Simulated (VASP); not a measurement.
TiO2, 6 atoms in the cell. It takes space group I4_1/amd (No. 141, tetragonal). Conventional cell: a = 3.766 Å, b = 3.766 Å, c = 9.274 Å, α = 90.00°, β = 90.00°, γ = 90.00°. Within 2.5 Å of Ti (site symmetry -4m2) lie 6 O at 1.92 to 1.97 Å. O (site symmetry 2mm) has 3 Ti at 1.92 to 1.97 Å and 2 O at 2.48 Å within 2.5 Å. 

```yaml
Program: VASP 6.6.1
Task: single point
Functional: PBE
Potentials_or_basis: VASP PAW PBE potentials, release 64 (Ti_sv, O)
Cutoff: 600 eV
k_mesh: 10 × 10 × 10
Occupations: gaussian, width 0.02 eV
Spin: no spin polarisation
Dipole_correction: no
Further_INCAR_settings: ALGO = Normal; EDIFF = 1e-06; NBANDS = 33
```

Potentials or basis: VASP PAW PBE potentials, release 64 (Ti_sv, O).

Run with:

```bash
$ cat potpaw_PBE.64/Ti_sv/POTCAR potpaw_PBE.64/O/POTCAR > POTCAR
$ mpirun -np 1 vasp_std > vasp.out
```

Hardware: 1 thread of Oxide Virtual Turin-like Processor (shared host).

Q: How long does it take, and how much memory?

A: It took 20 min on 1 thread of Oxide Virtual Turin-like Processor, with other jobs on the host, peak memory 0.42 GiB. Counts: scf iterations 16, k points 102.
